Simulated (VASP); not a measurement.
Runs of VASP 6.6.1 on Te. The structure is that of space group P6_3/mmc (No. 194), or close to it. The cells are those of the table. This isn't the form of Te at room conditions, which is trigonal, of chains.

| cell | gap on the mesh (eV) | pressure (GPa) |
| --- | --- | --- |
| a = 4.362, b = 4.362, c = 4.477 Å, angles 90.0, 90.0, 120.0°, 2 atoms | none | (b) |
| a = 4.472, b = 4.472, c = 4.589 Å, angles 90.0, 90.0, 120.0°, 2 atoms | none | -3.1 |
| a = 4.188, b = 4.188, c = 4.297 Å, angles 90.0, 90.0, 120.0°, 2 atoms | none | 3.7 |
| a = 4.248, b = 4.248, c = 4.359 Å, angles 90.0, 90.0, 120.0°, 2 atoms | none | 1.6 |
| a = 4.418, b = 4.418, c = 4.533 Å, angles 90.0, 90.0, 120.0°, 2 atoms | none | (a) |
| a = 4.306, b = 4.306, c = 4.419 Å, angles 90.0, 90.0, 120.0°, 2 atoms | none | 0.0 |

Alike in all rows: task single point; level BLYP; potentials or basis VASP PAW PBE potentials, release 64 (Te); no spin polarisation; k mesh 10 × 10 × 8; cutoff (eV) 500; smearing fermi-dirac 0.1 eV.

Problem. Estimate the missing entries.

Solution. (a) -2.3; (b) -1.3.

Caveats: the PAW data sets were made with another functional, which shifts forces and pressure a little; spin-orbit coupling is left out, which moves the levels of the heavy elements; the cell stands under tension (at least some runs); the cell stands under pressure (at least some runs).

A k mesh can miss the band edges, and the runs leave out spin-orbit coupling on Te.

A gap of «none» marks levels without a gap at the run's occupations.

Run times: 6 timed runs behind this (BLYP single point; inputs of 2 atoms) took 43 to 65 s of wall time each (median 51 s), on one MPI rank of Intel Xeon 8259CL. Launch command: `mpirun -np 1 vasp_std > vasp.out`. The hosts were shared, so the times are rough.
